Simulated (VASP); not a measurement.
# InSe in VASP: single point with PBE+D3(BJ)

Aim: the single point of InSe with PBE+D3(BJ).

Everything below comes from runs of VASP 6.6.1. Logs are shortened: lines on timing, memory, paths and dates and some standing lists are left out, and cuts for length are marked.

### 1 The cell of the first run

The cell holds a slab with vacuum, 8 atoms: a = 4.027 Å, b = 4.027 Å, c = 28.271 Å, α = 90.00°, β = 90.00°, γ = 120.00°.

### 2 Single point, PBE+D3(BJ) (layers slid over each other)

INCAR reads:

```
PREC     = Accurate       # precision mode
ENCUT    = 520            # plane-wave cutoff, eV
EDIFF    = 1E-6           # SCF threshold, eV
ISMEAR   = 0              # smearing method
SIGMA    = 0.05           # smearing width, eV
LREAL    = F              # projectors in reciprocal space
LASPH    = T              # aspherical terms in the spheres
NELM     = 60             # most SCF steps
ALGO     = Normal         # electronic algorithm
ISIF     = 2              # what is computed and relaxed
LWAVE    = F              # write WAVECAR
LCHARG   = F              # write CHGCAR
LDIPOL   = T            
IDIPOL   = 3            
DIPOL    = 0.5 0.5 0.406
GGA      = PE             # functional
IVDW     = 12             # dispersion correction
NBANDS   = 48             # bands
```

KPOINTS reads:

```
Automatic mesh
0
Gamma
  9 9 1
```

POSCAR reads:

```
InSe
1.0
    4.0266104108      0.0000000000      0.0000000000
   -2.0133052054      3.4871469069      0.0000000000
    0.0000000000      0.0000000000     28.2707105452
Se In
4 4
Direct
    0.0000000000      0.0000000000      0.1591753413
    0.0000000000      0.0000000000      0.3496677332
    0.0000000000      0.8888888889      0.4614441951
    0.0000000000      0.8888888889      0.6519365870
    0.6666666667      0.3333333333      0.2049979888
    0.6666666667      0.3333333333      0.3038451603
    0.6666666667      1.2222222222      0.5072668426
    0.6666666667      1.2222222222      0.6061140141
```

Potentials or basis: VASP PAW PBE potentials, release 64 (Se, In_d).

The run is started by

```bash
$ cat potpaw_PBE.64/Se/POTCAR potpaw_PBE.64/In_d/POTCAR > POTCAR
$ mpirun -np 1 vasp_std > vasp.out
```

OUTCAR:

```text
PREC = Accurate
   ENCUT = 520
   EDIFF = 1E-6
   ISMEAR = 0
   LREAL = F
   LASPH = T
   NELM = 60
   ISIF = 2
   GGA = PE
   IVDW = 12
 IVDW          = 12

 ion  position               nearest neighbor table
   1  0.000  0.000  0.159-   5 2.66   5 2.66   5 2.66
   2  0.000  0.000  0.350-   6 2.66   6 2.66   6 2.66
   3  0.000  0.889  0.461-   7 2.66   7 2.66   7 2.66
   4  0.000  0.889  0.652-   8 2.66   8 2.66   8 2.66
   5  0.667  0.333  0.205-   1 2.66   1 2.66   1 2.66   6 2.79
   6  0.667  0.333  0.304-   2 2.66   2 2.66   2 2.66   5 2.79
   7  0.667  0.222  0.507-   3 2.66   3 2.66   3 2.66   8 2.79
   8  0.667  0.222  0.606-   4 2.66   4 2.66   4 2.66   7 2.79

  LATTYP: Found a hexagonal cell.
 ALAT       =     4.0266104108
 C/A-ratio  =     7.0209699129

  Lattice vectors:

 A1 = (   4.0266104108,   0.0000000000,   0.0000000000)
 A2 = (  -2.0133052054,   3.4871469069,   0.0000000000)
 A3 = (   0.0000000000,   0.0000000000,  28.2707105452)

Analysis of symmetry for initial positions (statically):
=====================================================================
 Subroutine PRICEL returns:
 Original cell was already a primitive cell.

 Routine SETGRP: Setting up the symmetry group for a
 hexagonal supercell.

 Subroutine GETGRP returns: Found  2 space group operations
 (whereof  1 operations were pure point group operations)
 out of a pool of 24 trial point group operations.

The static configuration has the point symmetry C_1 .
 The point group associated with its full space group is C_2 .

Analysis of symmetry for dynamics (positions and initial velocities):
=====================================================================
 Subroutine PRICEL returns:
 Original cell was already a primitive cell.

 Routine SETGRP: Setting up the symmetry group for a
 hexagonal supercell.

 Subroutine GETGRP returns: Found  2 space group operations
 (whereof  1 operations were pure point group operations)
 out of a pool of 24 trial point group operations.

The dynamic configuration has the point symmetry C_1 .
 The point group associated with its full space group is C_2 .

 Subroutine INISYM returns: Found  2 space group operations
 (whereof  1 operations are pure point group operations),
 and found     1 'primitive' translations

----------------------------------------------------------------------------------------

                                     Primitive cell

  volume of cell :     396.9598

  direct lattice vectors                    reciprocal lattice vectors
     4.026610411  0.000000000  0.000000000     0.248347840  0.143383693  0.000000000
    -2.013305205  3.487146907  0.000000000     0.000000000  0.286767385  0.000000000
     0.000000000  0.000000000 28.270710545     0.000000000  0.000000000  0.035372298

  length of vectors
     4.026610411  4.026610411 28.270710545     0.286767385  0.286767385  0.035372298

  position of ions in fractional coordinates (direct lattice)
     0.000000000  0.000000000  0.159175341
     0.000000000  0.000000000  0.349667733
     0.000000000  0.888888889  0.461444195
     0.000000000  0.888888889  0.651936587
     0.666666667  0.333333333  0.204997989
     0.666666667  0.333333333  0.303845160
     0.666666667  0.222222222  0.507266843
     0.666666667  0.222222222  0.606114014

  ion indices of the primitive-cell ions
   primitive index   ion index
                 1           1
                 2           2
                 3           3
                 4           4
                 5           5
                 6           6
                 7           7
                 8           8

----------------------------------------------------------------------------------------

 KPOINTS: Automatic mesh

Automatic generation of k-mesh.
 Grid dimensions read from file:
 generate k-points for:    9    9    1

 Generating k-lattice:

  Cartesian coordinates                     Fractional coordinates (reciprocal lattice)
     0.027594204  0.015931521  0.000000000     0.111111111 -0.000000000  0.000000000
     0.000000000  0.031863043  0.000000000     0.000000000  0.111111111  0.000000000
     0.000000000  0.000000000  0.035372298     0.000000000  0.000000000  1.000000000

  Length of vectors
     0.031863043  0.031863043  0.035372298

  Shift w.r.t. Gamma in fractional coordinates (k-lattice)
     0.000000000  0.000000000  0.000000000

 Subroutine IBZKPT returns following result:
 ===========================================

 Found     25 irreducible k-points:

 Following reciprocal coordinates:
            Coordinates               Weight
  0.000000  0.000000  0.000000      1.000000
  0.111111  0.000000  0.000000      2.000000
  0.000000  0.111111  0.000000      4.000000
  0.222222 -0.000000  0.000000      2.000000
  0.000000  0.222222  0.000000      4.000000
  0.333333  0.000000  0.000000      2.000000
[... 16 lines left out ...]
 -0.222222 -0.444444  0.000000      4.000000
  0.444444  0.333333  0.000000      4.000000
   k-points           NKPTS =     25   k-points in BZ     NKDIM =     25   number of bands    NBANDS=     48
   number of dos      NEDOS =    301   number of ions     NIONS =      8
   total plane-waves  NPLWV = 189000
   dimension x,y,z NGX =    30 NGY =   30 NGZ =  210
   dimension x,y,z NGXF=    60 NGYF=   60 NGZF=  420
   ions per type =               4   4
   NGX,Y,Z   is equivalent  to a cutoff of  12.39, 12.39, 12.35 a.u.
   NGXF,Y,Z  is equivalent  to a cutoff of  24.77, 24.77, 24.70 a.u.
 SYSTEM =  unknown system
   PREC   = accura    normal or accurate (medium, high low for compatibility)
   ISTART =      0    job   : 0-new  1-cont  2-samecut
   ICHARG =      2    charge: 1-file 2-atom 10-const
   ISPIN  =      1    spin polarized calculation?
   LNONCOLLINEAR =      F non collinear calculations
   LSORBIT =      F    spin-orbit coupling
   LASPH  =      T    aspherical Exc in radial PAW
   ENCUT  =  520.0 eV  38.22 Ry    6.18 a.u.   7.49  7.49 52.56*2*pi/ulx,y,z
   NELM   =     60;   NELMIN=  2; NELMDL= -5     # of ELM steps
   EDIFF  = 0.1E-05   stopping-criterion for ELM
   LREAL  =      F    real-space projection
   EDIFFG = 0.1E-04   stopping-criterion for IOM
   NSW    =      0    number of steps for IOM
   IBRION =     -1    ionic relax: 0-MD 1-quasi-New 2-CG
   NFREE  =      0    steps in history (QN), initial steepest desc. (CG)
   ISIF   =      2    stress and relaxation
   ISYM   =      2    0-nonsym 1-usesym 2-fastsym
   POTIM  = 0.5000    time-step for ionic-motion
   TEBEG  =    0.0;   TEEND  =   0.0 temperature during run
   PSTRESS=    0.0 pullay stress
   NELECT =      76.0000    total number of electrons
   NUPDOWN=      -1.0000    fix difference up-down
   EMIN   =  10.00;   EMAX   =-10.00  energy-range for DOS
   EFERMI =   0.00;   METHOD = LEGACY
   ISMEAR =     0;   SIGMA  =   0.05  broadening in eV -4-tet -1-fermi 0-gaus
   EFERMI_NEDOS =   21; number of points for ismear=-14 and -15
   IALGO  =     38    algorithm
   IMIX   =      4    mixing-type and parameters
     AMIX     =   0.40;   BMIX     =  1.00
     AMIX_MAG =   1.60;   BMIX_MAG =  1.00
  volume/ion in A,a.u.               =      49.62       334.85
  Fermi-wavevector in a.u.,A,eV,Ry     =   0.943548  1.783047 12.113024  0.890282
  Thomas-Fermi vector in A             =   2.071266
   LORBIT       =      0    0 simple, 1 ext, 2 COOP (PROOUT), +10 PAW based schemes
   GGA     = PE    functional components
   LHFCALC =     F    Hartree Fock is set to
   AEXX    =    0.0000 exact exchange contribution
   IVDW    =    12    specifies the selected vdW correction
   LEPSILON=     F    determine dielectric tensor
   LRPA    =     F    only Hartree local field effects (RPA)
 non-spin polarized calculation
 Gauss-broadening in eV      SIGMA  =   0.05
  energy-cutoff  :      520.00
  volume of cell :      396.96
 maximum number of plane-waves:     10749
 NGX is ok and might be reduce to    30

 number of electron      75.9999999 magnetization

 dipolmoment           0.000000      0.000000     -0.000036 electrons x Angstroem

 Free energy of the ion-electron system (eV)
  ---------------------------------------------------
  ext. energy  EPLUGINS =         0.00000000
  ---------------------------------------------------
  free energy    TOTEN  =       -28.22272019 eV

  energy without entropy =      -28.22272019  energy(sigma->0) =      -28.22272019

 E-fermi :   0.2701     XC(G=0):  -5.6489

 val. band max:        0.0138909851   @ k =   0.1111   0.0000   0.0000
 cond. band min:       0.9173730572   @ k =   0.0000   0.0000   0.0000
 fundamental gap:      0.9034820721
 Fermi energy:         0.2701064764

 k-point     1 :       0.0000    0.0000    0.0000
  band No.  band energies     occupation
      1     -14.5153      2.00000
      2     -14.5144      2.00000
      3     -14.3352      2.00000
      4     -14.3350      2.00000
      5     -14.3336      2.00000
      6     -14.3335      2.00000
[... 40 lines left out ...]
     47       5.0367      0.00000
     48       5.2349      0.00000

 k-point     2 :       0.1111    0.0000    0.0000
  band No.  band energies     occupation
      1     -14.5154      2.00000
      2     -14.5138      2.00000
      3     -14.3798      2.00000
      4     -14.3732      2.00000
      5     -14.3322      2.00000
      6     -14.3320      2.00000
[... 40 lines left out ...]
     47       5.0698      0.00000
     48       5.2356      0.00000

 k-point     3 :       0.0000    0.1111    0.0000
  band No.  band energies     occupation
      1     -14.5154      2.00000
      2     -14.5138      2.00000
      3     -14.3797      2.00000
      4     -14.3730      2.00000
      5     -14.3330      2.00000
      6     -14.3314      2.00000
[... 1060 lines left out ...]
     47       5.1676      0.00000
     48       5.4081      0.00000

 k-point    24 :       0.4444    0.3333    0.0000
  band No.  band energies     occupation
      1     -14.6434      2.00000
      2     -14.6200      2.00000
      3     -14.5182      2.00000
      4     -14.5104      2.00000
      5     -14.4575      2.00000
      6     -14.4571      2.00000
[... 40 lines left out ...]
     47       5.1656      0.00000
     48       5.4057      0.00000

 [... further k-points ...]

------------------------ aborting loop because EDIFF is reached ----------------------------------------

 vacuum level on the upper side and lower side of the slab       (xc-potential included)        -0.262        -0.260

 Edisp (eV)   -2.04195

 E8    (eV) :    -0.9566

  FORCE on cell =-STRESS in cart. coord.  units (eV):
  Direction    XX          YY          ZZ          XY          YZ          ZX
  --------------------------------------------------------------------------------------
  -------------------------------------------------------------------------------------
  Total       0.03159     0.06102     1.67832    -0.02549    -0.32465     0.18744
  in kB       0.12748     0.24628     6.77389    -0.10289    -1.31032     0.75651
  external pressure =        2.38 kB  Pullay stress =        0.00 kB

 VOLUME and BASIS-vectors are now :
 -----------------------------------------------------------------------------
  energy-cutoff  :      520.00
  volume of cell :      396.96
      direct lattice vectors                 reciprocal lattice vectors
     4.026610411  0.000000000  0.000000000     0.248347840  0.143383693  0.000000000
    -2.013305205  3.487146907  0.000000000     0.000000000  0.286767385  0.000000000
     0.000000000  0.000000000 28.270710545     0.000000000  0.000000000  0.035372298

 POSITION                                       TOTAL-FORCE (eV/Angst)
 -----------------------------------------------------------------------------------
      0.00000      0.00000      4.50000        -0.001190      0.001537     -0.009337
      0.00000      0.00000      9.88536        -0.051737      0.086468     -0.309128
     -1.78960      3.09969     13.04536         0.049015     -0.088040      0.309128
     -1.78960      3.09969     18.43071         0.000736     -0.001799      0.009337
      2.01331      1.16238      5.79544        -0.003518      0.005027     -0.003020
      2.01331      1.16238      8.58992         0.005495     -0.004784     -0.104331
      2.23701      0.77492     14.34079        -0.001395      0.007151      0.104331
      2.23701      0.77492     17.13527         0.002594     -0.005560      0.003020
 -----------------------------------------------------------------------------------
    total drift:                                0.000083     -0.000131     -0.003503

  FREE ENERGIE OF THE ION-ELECTRON SYSTEM (eV)
  ---------------------------------------------------
  free  energy   TOTEN  =       -30.2646680193 eV

  energy  without entropy=      -30.2646680193  energy(sigma->0) =      -30.26466802

 vacuum level on the upper side and lower side of the slab         5.313         5.314
```

It took 20 min on 1 thread of Intel Xeon (Emerald Rapids), shared host; peak memory 0.66 GiB.

What came out:

```yaml
Free_energy: -30.2647 eV
Largest_force: 0.325 eV/Å
Band_gap_on_the_k_mesh: 0.90 eV (least direct gap 0.99 eV)
Dispersion_energy_per_atom: -0.255 eV
```

Forces in eV/Å, atoms in the order of the input:
```
Se  -0.001  0.002 -0.009
Se  -0.052  0.086 -0.309
Se   0.049 -0.088  0.309
Se   0.001 -0.002  0.009
In  -0.004  0.005 -0.003
In   0.005 -0.005 -0.104
In  -0.001  0.007  0.104
In   0.003 -0.006  0.003
```

Caveat: the cell differs from its parent crystal (layers slid over each other); spin-orbit coupling is left out, which moves the levels of the heavy elements.
